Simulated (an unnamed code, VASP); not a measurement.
## Mg: VASP beside the unnamed code

```
Mg
1.0
     3.13250    0.00000    0.00000
    -1.56625    2.71283    0.00000
     0.00000    0.00000    5.08489
Mg
2
Direct
  0.33333 0.66667 0.25000
  0.66667 0.33333 0.75000
```

Alike in both runs: task single point; functional LDA; k mesh 17 × 17 × 9; occupations fermi-dirac, width 0.1 eV; no spin polarisation.

|  | VASP | unnamed code |
| --- | --- | --- |
| version | VASP 6.6.1 | unnamed code |
| potentials or method | VASP PAW LDA potentials, release 64 (Mg), cutoff 520 eV | plane waves (420 eV) with PAW, scalar-relativistic |
| valence electrons in the cell | 4 | 20 |

VASP gave:

```
pressure (GPa)                                                : -0.3
traceless stress, the component that is largest in VASP (GPa) : 0.17
```

**Question.** Which values does the unnamed code return?

**Answer.** Pressure (GPa): 0.1; traceless stress, the component that is largest in VASP (GPa): 0.17.

LDA's correlation is that of Perdew and Zunger in VASP and of Perdew and Wang (1992) in the unnamed code. VASP's potentials hold 4 valence electrons a cell and the unnamed code's 20, so a difference there can come from the potentials and not from the codes.

How long it took:

|  | VASP | unnamed code |
| --- | --- | --- |
| wall time | not given | 2.2 s |
| run on | 1 core | 2 threads |
| processor | Intel Xeon Platinum 8375C (Ice Lake) | Arm Neoverse V1 |
| launch command | `mpirun -np 1 vasp_std > vasp.out` | `dft run input.yaml --threads 2 --pin off --max-ram 5120MiB --backend cpu --events-out ev --progress --plain --runs-dir out` |

Each time is that of a single run on a shared host, so it is rough. A time includes anything else that the run computed. The unnamed code was a development build.
